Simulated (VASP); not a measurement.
Input of a VASP 6.6.1 run:

The input INCAR:

```
  PREC = Accurate
  ENCUT = 600
  EDIFF = 1E-8
  ISMEAR = 0
  SIGMA = 0.01
  LREAL = F
  LASPH = T
  NELM = 100
  ALGO = Normal
  ISIF = 3
  LWAVE = F
  LCHARG = T
  GGA = CA
  IBRION = 6
  NFREE = 2
  POTIM = 0.015
  NSW = 1
```

Contents of KPOINTS:

```
Automatic mesh
0
Gamma
  12 12 6
```

The input POSCAR:

```
BN
1.0
    2.5069531345      0.0000000000      0.0000000000
   -1.2534765672      2.1710851006      0.0000000000
    0.0000000000      0.0000000000      4.1488953227
B N
2 2
Direct
    0.6666666667      0.3333333333      0.9996232220
    0.3333333333      0.6666666667      0.4996232220
    0.6666666667      0.3333333333      0.6253767780
    0.3333333333      0.6666666667      0.1253767780
```

Potentials or basis: VASP PAW LDA potentials, release 64 (B, N).

Run with:

```console
$ cat potpaw_LDA.64/B/POTCAR potpaw_LDA.64/N/POTCAR > POTCAR
$ mpirun -np 1 vasp_std > vasp.out
```

(1) What does it give for the Voigt bulk modulus?

(2) Estimate the highest phonon frequency at Γ, LO-TO splitting left out.

## Answers

(1) 433 GPa.

(2) 1151 cm⁻¹.

On the elastic constants: the cell is under a pressure of 8.8 GPa, the mean of the first three numbers on the first "in kB" line of OUTCAR. By the convention of its IBRION = 6 tables, VASP leaves the pressure out of the nine constants of the upper-left block (C11, C12, …, C33). The slopes of stress against strain, which give the moduli and decide stability, include it. So 8.8 GPa was added to those nine, and the others, such as C44, are unchanged. That makes C11 1041 GPa in place of 1032, and the Voigt bulk modulus 433 GPa in place of 425.

Caveat: the cell is under stress, which shifts elastic constants.

The LDA elastic-constant run behind this (4 atoms in its input) took 6.2 min (wall time) on one MPI rank of Intel Xeon 6975P-C (Granite Rapids). The host was shared with other jobs.
